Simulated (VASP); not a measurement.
## Fe: single point with PBE

The system is Fe.

```
CELL_PARAMETERS angstrom
0.00000 -1.77250 -1.77250
-3.54500 -1.77250 -1.77250
0.00000 1.77250 -1.77250
ATOMIC_POSITIONS crystal
Fe 0.00000 0.00000 0.00000
Fe 0.00000 0.50000 0.50000
```

This isn't the form of Fe at room conditions, which is bcc.

| Item | Value |
| --- | --- |
| Program | VASP 6.6.1 |
| Task | single point |
| Functional | PBE |
| Potentials or basis | VASP PAW PBE potentials, release 64 (Fe) |
| Cutoff | 600 eV |
| k mesh | 13 × 8 × 11 |
| Occupations | fermi-dirac, width 0.05 eV |
| Spin | no spin polarisation |
| Dipole correction | no |
| Further INCAR settings | ALGO = Normal; EDIFF = 1e-06; NBANDS = 15; ISYM = 0 |

The pressure is -19.7 GPa and the band gap on the k mesh is zero (bands 8 and 9 overlap by 1.38 eV).

Levels at points of the mesh, in eV from the Fermi level:
```
           k point  band 5  band 6  band 7  band 8  band 9  band 10  band 11  band 12
(0.00, 0.00, 0.00)   -1.43   -1.43   -0.07   -0.06    0.85     1.12     1.12     3.06
(0.00, 0.50, 0.00)   -0.89   -0.89   -0.37   -0.37   -0.36    -0.36     0.38     0.38
```

It took 4.5 min on 1 thread of Intel Xeon 8259CL, with other jobs on the host, peak memory 0.31 GiB.

Caveat: the cell stands under tension; the run has no spin polarisation. Spin polarisation is off, so any magnetic state and its effect on volume and gap are missing.
